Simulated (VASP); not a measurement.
# H13O6F in VASP: further runs

H13O6F is run at these levels: PBE+D3(BJ); tasks: single point.

Program: VASP 6.6.1. These are calculated values, not measurements. Logs are shortened: lines on timing, memory, paths and dates and some standing lists are left out, and cuts for length are marked.

## Step 1: The cell of the first run

The cell holds a disordered packing, 20 atoms: a = 6.381 Å, b = 6.381 Å, c = 6.381 Å, α = 90.00°, β = 90.00°, γ = 90.00°.

## Step 2: Single point, PBE+D3(BJ)

The input, INCAR:

```
PREC = Accurate ; ENCUT = 520
EDIFF = 1E-6 ; ISMEAR = -1
SIGMA = 0.05 ; LREAL = False
LASPH = True ; NELM = 120
ALGO = Normal ; ISIF = 2
LWAVE = False ; LCHARG = False
GGA = PE ; IVDW = 12
NBANDS = 44 ; GGA_COMPAT = False
```

The input, KPOINTS:

```
regular mesh
0
Gamma
  1 1 1
```

The input, POSCAR:

```
H13O6F
1.0
    6.3812110000      0.0000000000      0.0000000000
    0.0000000000      6.3812110000      0.0000000000
    0.0000000000      0.0000000000      6.3812110000
O H F
6 13 1
Direct
    0.3732050233      0.0944804991      0.6373555114
    0.8079657607      0.5264517973      0.5176603626
    0.6117020735      0.1792763160      0.2988147548
    0.3001624613      0.4383493979      0.1230487442
    0.9784193000      0.2284989479      0.8252665521
    0.3171028195      0.6301311773      0.7249564385
    0.2725814896      0.1922675806      0.6739786539
    0.4571702769      0.1426375025      0.5083987977
    0.8712296146      0.6635731055      0.5470905131
    0.8141244663      0.5500523333      0.3669836337
    0.4972253699      0.2523188780      0.2281855278
    0.6308520436      0.0582961447      0.2091295837
    0.1580577730      0.4425962407      0.1469940424
    0.2925933651      0.4872272677     -0.0273459066
    0.9234924217      0.3094710393      0.7067310578
    0.8611531573      0.1340027778      0.8507946219
    0.4161435815      0.7171522772      0.8144065445
    0.4101572570      0.6112319433      0.5926147874
    0.4888883944      0.0144486681      0.7765610634
    0.5704246420     -0.0785430853      0.9018664326
```

Potentials or basis: VASP PAW PBE potentials, release 64 (O, H, F).

The run is started by

```sh
> cat potpaw_PBE.64/O/POTCAR potpaw_PBE.64/H/POTCAR potpaw_PBE.64/F/POTCAR > POTCAR
> mpirun -np 1 vasp_gam > vasp.out
```

OUTCAR:

```text
PREC = Accurate
   ENCUT = 520
   EDIFF = 1E-6
   ISMEAR = -1
   LREAL = False
   LASPH = True
   NELM = 120
   ISIF = 2
   GGA = PE
   IVDW = 12
 IVDW          = 12

 ion  position               nearest neighbor table
   1  0.373  0.094  0.637-   7 0.93   8 1.03  19 1.26
   2  0.808  0.526  0.518-  10 0.97   9 0.98
   3  0.612  0.179  0.299-  12 0.97  11 0.98
   4  0.300  0.438  0.123-  13 0.92  14 1.01
   5  0.978  0.228  0.825-  16 0.97  15 0.98
   6  0.317  0.630  0.725-  17 1.02  18 1.04
   7  0.273  0.192  0.674-   1 0.93
   8  0.457  0.143  0.508-   1 1.03
   9  0.871  0.664  0.547-   2 0.98
  10  0.814  0.550  0.367-   2 0.97
  11  0.497  0.252  0.228-   3 0.98
  12  0.631  0.058  0.209-   3 0.97
  13  0.158  0.443  0.147-   4 0.92
  14  0.293  0.487  0.973-   4 1.01
  15  0.923  0.309  0.707-   5 0.98
  16  0.861  0.134  0.851-   5 0.97
  17  0.416  0.717  0.814-   6 1.02
  18  0.410  0.611  0.593-   6 1.04
  19  0.489  0.014  0.777-  20 1.12   1 1.26
  20  0.570  0.921  0.902-  19 1.12

  LATTYP: Found a simple cubic cell.
 ALAT       =     6.3812110000

  Lattice vectors:

 A1 = (   6.3812110000,   0.0000000000,   0.0000000000)
 A2 = (   0.0000000000,   6.3812110000,   0.0000000000)
 A3 = (   0.0000000000,   0.0000000000,   6.3812110000)

Analysis of symmetry for initial positions (statically):
=====================================================================
 Subroutine PRICEL returns:
 Original cell was already a primitive cell.

 Routine SETGRP: Setting up the symmetry group for a
 simple cubic supercell.

 Subroutine GETGRP returns: Found  1 space group operations
 (whereof  1 operations were pure point group operations)
 out of a pool of 48 trial point group operations.

The static configuration has the point symmetry C_1 .

Analysis of symmetry for dynamics (positions and initial velocities):
=====================================================================
 Subroutine PRICEL returns:
 Original cell was already a primitive cell.

 Routine SETGRP: Setting up the symmetry group for a
 simple cubic supercell.

 Subroutine GETGRP returns: Found  1 space group operations
 (whereof  1 operations were pure point group operations)
 out of a pool of 48 trial point group operations.

The dynamic configuration has the point symmetry C_1 .

 Subroutine INISYM returns: Found  1 space group operations
 (whereof  1 operations are pure point group operations),
 and found     1 'primitive' translations

----------------------------------------------------------------------------------------

                                     Primitive cell

  volume of cell :     259.8420

  direct lattice vectors                    reciprocal lattice vectors
     6.381211000  0.000000000  0.000000000     0.156710066  0.000000000  0.000000000
     0.000000000  6.381211000  0.000000000     0.000000000  0.156710066  0.000000000
     0.000000000  0.000000000  6.381211000     0.000000000  0.000000000  0.156710066

  length of vectors
     6.381211000  6.381211000  6.381211000     0.156710066  0.156710066  0.156710066

  position of ions in fractional coordinates (direct lattice)
     0.373205023  0.094480499  0.637355511
     0.807965761  0.526451797  0.517660363
     0.611702073  0.179276316  0.298814755
     0.300162461  0.438349398  0.123048744
     0.978419300  0.228498948  0.825266552
     0.317102820  0.630131177  0.724956439
     0.272581490  0.192267581  0.673978654
     0.457170277  0.142637503  0.508398798
     0.871229615  0.663573105  0.547090513
     0.814124466  0.550052333  0.366983634
     0.497225370  0.252318878  0.228185528
     0.630852044  0.058296145  0.209129584
     0.158057773  0.442596241  0.146994042
     0.292593365  0.487227268  0.972654093
     0.923492422  0.309471039  0.706731058
     0.861153157  0.134002778  0.850794622
     0.416143582  0.717152277  0.814406545
     0.410157257  0.611231943  0.592614787
     0.488888394  0.014448668  0.776561063
     0.570424642  0.921456915  0.901866433

  ion indices of the primitive-cell ions
   primitive index   ion index
                 1           1
                 2           2
                 3           3
                 4           4
                 5           5
                 6           6
                 7           7
                 8           8
                 9           9
                10          10
                11          11
                12          12
                13          13
                14          14
                15          15
                16          16
                17          17
                18          18
                19          19
                20          20

----------------------------------------------------------------------------------------

 KPOINTS: regular mesh

Automatic generation of k-mesh.
 Grid dimensions read from file:
 generate k-points for:    1    1    1

 Generating k-lattice:

  Cartesian coordinates                     Fractional coordinates (reciprocal lattice)
     0.156710066  0.000000000  0.000000000     1.000000000  0.000000000  0.000000000
     0.000000000  0.156710066  0.000000000     0.000000000  1.000000000  0.000000000
     0.000000000  0.000000000  0.156710066     0.000000000  0.000000000  1.000000000

  Length of vectors
     0.156710066  0.156710066  0.156710066

  Shift w.r.t. Gamma in fractional coordinates (k-lattice)
     0.000000000  0.000000000  0.000000000

 Subroutine IBZKPT returns following result:
 ===========================================

 Found      1 irreducible k-points:

 Following reciprocal coordinates:
            Coordinates               Weight
  0.000000  0.000000  0.000000      1.000000
   k-points           NKPTS =      1   k-points in BZ     NKDIM =      1   number of bands    NBANDS=     44
   number of dos      NEDOS =    301   number of ions     NIONS =     20
   total plane-waves  NPLWV = 110592
   dimension x,y,z NGX =    48 NGY =   48 NGZ =   48
   dimension x,y,z NGXF=    96 NGYF=   96 NGZF=   96
   ions per type =               6  13   1
   NGX,Y,Z   is equivalent  to a cutoff of  12.51, 12.51, 12.51 a.u.
   NGXF,Y,Z  is equivalent  to a cutoff of  25.01, 25.01, 25.01 a.u.
 SYSTEM =  unknown system
   PREC   = accura    normal or accurate (medium, high low for compatibility)
   ISTART =      0    job   : 0-new  1-cont  2-samecut
   ICHARG =      2    charge: 1-file 2-atom 10-const
   ISPIN  =      1    spin polarized calculation?
   LNONCOLLINEAR =      F non collinear calculations
   LSORBIT =      F    spin-orbit coupling
   LASPH  =      T    aspherical Exc in radial PAW
   ENCUT  =  520.0 eV  38.22 Ry    6.18 a.u.  11.86 11.86 11.86*2*pi/ulx,y,z
   NELM   =    120;   NELMIN=  2; NELMDL= -5     # of ELM steps
   EDIFF  = 0.1E-05   stopping-criterion for ELM
   LREAL  =      F    real-space projection
   EDIFFG = 0.1E-04   stopping-criterion for IOM
   NSW    =      0    number of steps for IOM
   IBRION =     -1    ionic relax: 0-MD 1-quasi-New 2-CG
   NFREE  =      0    steps in history (QN), initial steepest desc. (CG)
   ISIF   =      2    stress and relaxation
   ISYM   =      2    0-nonsym 1-usesym 2-fastsym
   POTIM  = 0.5000    time-step for ionic-motion
   TEBEG  =    0.0;   TEEND  =   0.0 temperature during run
   PSTRESS=    0.0 pullay stress
   NELECT =      56.0000    total number of electrons
   NUPDOWN=      -1.0000    fix difference up-down
   EMIN   =  10.00;   EMAX   =-10.00  energy-range for DOS
   EFERMI =   0.00;   METHOD = LEGACY
   ISMEAR =    -1;   SIGMA  =   0.05  broadening in eV -4-tet -1-fermi 0-gaus
   EFERMI_NEDOS =   21; number of points for ismear=-14 and -15
   IALGO  =     38    algorithm
   IMIX   =      4    mixing-type and parameters
     AMIX     =   0.40;   BMIX     =  1.00
     AMIX_MAG =   1.60;   BMIX_MAG =  1.00
  volume/ion in A,a.u.               =      12.99        87.68
  Fermi-wavevector in a.u.,A,eV,Ry     =   0.981524  1.854812 13.107717  0.963390
  Thomas-Fermi vector in A             =   2.112538
   LORBIT       =      0    0 simple, 1 ext, 2 COOP (PROOUT), +10 PAW based schemes
   GGA     = PE    functional components
   LHFCALC =     F    Hartree Fock is set to
   AEXX    =    0.0000 exact exchange contribution
   IVDW    =    12    specifies the selected vdW correction
   LEPSILON=     F    determine dielectric tensor
   LRPA    =     F    only Hartree local field effects (RPA)
 non-spin polarized calculation
  energy-cutoff  :      520.00
  volume of cell :      259.84
 maximum number of plane-waves:      3490
 NGX is ok and might be reduce to    48

 number of electron      56.0000020 magnetization

 Free energy of the ion-electron system (eV)
  ---------------------------------------------------
  ext. energy  EPLUGINS =         0.00000000
  ---------------------------------------------------
  free energy    TOTEN  =       -95.24276842 eV

  energy without entropy =      -95.24276842  energy(sigma->0) =      -95.24276842

 E-fermi :  -3.1925     XC(G=0):  -5.8864

 val. band max:       -4.4344760412   @ k =   0.0000   0.0000   0.0000
 cond. band min:       0.0368691883   @ k =   0.0000   0.0000   0.0000
 fundamental gap:      4.4713452295
 Fermi energy:        -3.1924777848

 k-point     1 :       0.0000    0.0000    0.0000
  band No.  band energies     occupation
      1     -25.7101      2.00000
      2     -23.7240      2.00000
      3     -23.5062      2.00000
      4     -23.1294      2.00000
      5     -22.9074      2.00000
      6     -22.5009      2.00000
      7     -22.0426      2.00000
      8     -11.7466      2.00000
      9     -10.8510      2.00000
     10     -10.6506      2.00000
     11     -10.4001      2.00000
     12     -10.3092      2.00000
     13     -10.0619      2.00000
     14      -9.5397      2.00000
     15      -8.1474      2.00000
     16      -7.9075      2.00000
     17      -7.4256      2.00000
     18      -7.0531      2.00000
     19      -6.8155      2.00000
     20      -6.5633      2.00000
     21      -6.1418      2.00000
     22      -6.0110      2.00000
     23      -5.7281      2.00000
     24      -5.3442      2.00000
     25      -5.2378      2.00000
     26      -4.7799      2.00000
     27      -4.5487      2.00000
     28      -4.4345      2.00000
     29       0.0369      0.00000
     30       3.1718      0.00000
     31       3.4810      0.00000
     32       3.6762      0.00000
     33       4.1382      0.00000
     34       4.1503      0.00000
     35       4.7461      0.00000
     36       5.6899      0.00000
     37       6.0542      0.00000
     38       6.1555      0.00000
     39       6.4417      0.00000
     40       6.5487      0.00000
 [bands above 40 left out]

------------------------ aborting loop because EDIFF is reached ----------------------------------------

 Edisp (eV)   -0.51143

 E8    (eV) :    -0.1039

  FORCE on cell =-STRESS in cart. coord.  units (eV):
  Direction    XX          YY          ZZ          XY          YZ          ZX
  --------------------------------------------------------------------------------------
  -------------------------------------------------------------------------------------
  Total       1.00545     1.60717    -3.42184    -1.32825     1.46743    -0.40020
  in kB       6.19959     9.90973   -21.09895    -8.18996     9.04815    -2.46763
  external pressure =       -1.66 kB  Pullay stress =        0.00 kB

 VOLUME and BASIS-vectors are now :
 -----------------------------------------------------------------------------
  energy-cutoff  :      520.00
  volume of cell :      259.84
      direct lattice vectors                 reciprocal lattice vectors
     6.381211000  0.000000000  0.000000000     0.156710066  0.000000000  0.000000000
     0.000000000  6.381211000  0.000000000     0.000000000  0.156710066  0.000000000
     0.000000000  0.000000000  6.381211000     0.000000000  0.000000000  0.156710066

 POSITION                                       TOTAL-FORCE (eV/Angst)
 -----------------------------------------------------------------------------------
      2.38150      0.60290      4.06710         2.873300     -1.578354     -1.747695
      5.15580      3.35940      3.30330         0.414125      1.272872     -0.514779
      3.90340      1.14400      1.90680        -0.065284     -0.055186      0.486556
      1.91540      2.79720      0.78520         2.554018      0.483630     -1.590112
      6.24350      1.45810      5.26620        -0.283785      0.094145     -0.302491
      2.02350      4.02100      4.62610         2.132973      0.111671     -1.168765
      1.73940      1.22690      4.30080        -2.171336      1.796246      1.115864
      2.91730      0.91020      3.24420        -0.170476     -0.422514      0.598213
      5.55950      4.23440      3.49110         0.068736     -0.178865      1.134404
      5.19510      3.51000      2.34180        -0.479389     -1.078560     -0.488755
      3.17290      1.61010      1.45610        -0.412310      0.672335     -0.479157
      4.02560      0.37200      1.33450         0.044336     -0.409412     -0.278341
      1.00860      2.82430      0.93800        -3.164068     -0.385223      1.123408
      1.86710      3.10910      6.20671         0.775904     -0.427858      0.472063
      5.89300      1.97480      4.50980         0.073555      0.377234     -0.066868
      5.49520      0.85510      5.42910         0.111847     -0.288016      0.249945
      2.65550      4.57630      5.19690        -0.709789     -0.348477     -0.649373
      2.61730      3.90040      3.78160        -1.424623      0.098495      1.984248
      3.11970      0.09220      4.95540        -0.309362     -0.093633      0.425094
      3.64000      5.88001      5.75500         0.141628      0.359467     -0.303458
 -----------------------------------------------------------------------------------
    total drift:                               -0.004158      0.000759     -0.002628

  FREE ENERGIE OF THE ION-ELECTRON SYSTEM (eV)
  ---------------------------------------------------
  free  energy   TOTEN  =       -95.7542020883 eV

  energy  without entropy=      -95.7542020882  energy(sigma->0) =      -95.75420209
```

Wall time 35 s (1 thread of Intel Xeon 8481C, shared host); peak memory 0.31 GiB.

Results:

| Property | Result |
| --- | --- |
| Free energy | -95.7542 eV |
| Pressure | -0.2 GPa |
| Largest force | 3.715 eV/Å |
| Dispersion energy per atom | -0.026 eV |

Forces on the atoms (eV/Å):
```
O    2.873 -1.578 -1.748
O    0.414  1.273 -0.515
O   -0.065 -0.055  0.487
O    2.554  0.484 -1.590
O   -0.284  0.094 -0.302
O    2.133  0.112 -1.169
H   -2.171  1.796  1.116
H   -0.170 -0.423  0.598
H    0.069 -0.179  1.134
H   -0.479 -1.079 -0.489
H   -0.412  0.672 -0.479
H    0.044 -0.409 -0.278
H   -3.164 -0.385  1.123
H    0.776 -0.428  0.472
H    0.074  0.377 -0.067
H    0.112 -0.288  0.250
H   -0.710 -0.348 -0.649
H   -1.425  0.098  1.984
H   -0.309 -0.094  0.425
F    0.142  0.359 -0.303
```

Caveat: the k points lie up to 0.98 Å⁻¹ apart, too coarse for converged energies, forces and pressures; the atoms stand as in a frame of molecular dynamics.

(Continued in part 2 of 2.)
